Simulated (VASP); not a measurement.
Write the native input for VASP 6.6.1 that does the following.

* Task: single point
* Functional: LDA
* Potentials or basis: VASP PAW LDA potentials, release 64 (Zr_sv, C)
* Cutoff: 600 eV
* k mesh: 8 × 8 × 8
* Occupations: gaussian, width 0.1 eV
* Spin: no spin polarisation
* Dipole correction: no
* Further INCAR settings: ALGO = Normal; EDIFF = 1e-06; NBANDS = 15

The structure of ZrC lies in POSCAR:

```
ZrC
1.0
    0.0000000000      2.3210646209      2.3210646209
    2.3210646209      0.0000000000      2.3210646209
    2.3210646209      2.3210646209      0.0000000000
Zr C
1 1
Direct
    0.5000000000      0.5000000000      0.5000000000
    0.0000000000      0.0000000000      0.0000000000
```

The input as run:

INCAR

```
SYSTEM = ZrC
PREC     = Accurate       ! precision mode
ENCUT    = 600            ! plane-wave cutoff, eV
EDIFF    = 1E-6           ! SCF threshold, eV
ISMEAR   = 0              ! smearing method
SIGMA    = 0.1            ! smearing width, eV
LREAL    = .False.        ! projectors in reciprocal space
LASPH    = .True.         ! aspherical terms in the spheres
NELM     = 120            ! most SCF steps
ALGO     = Normal         ! electronic algorithm
ISIF     = 2              ! what is computed and relaxed
LWAVE    = .False.        ! write WAVECAR
LCHARG   = .False.        ! write CHGCAR
NBANDS   = 15             ! bands
GGA_COMPAT= .False.
```

KPOINTS

```
regular mesh
0
Gamma
  8 8 8
  0 0 0
```

Potentials or basis: VASP PAW LDA potentials, release 64 (Zr_sv, C).

Command:

```console
$ cat potpaw_LDA.64/Zr_sv/POTCAR potpaw_LDA.64/C/POTCAR > POTCAR
$ mpirun -np 1 vasp_std > vasp.out
```

It gave:

| Item | Value |
| --- | --- |
| Pressure | 0.4 GPa |
| Band gap on the k mesh | zero (bands 8 and 9 overlap by 1.33 eV) |

Wall time 10 s on 1 thread of Intel Xeon 8481C, with other jobs on the host, peak memory 0.15 GiB.
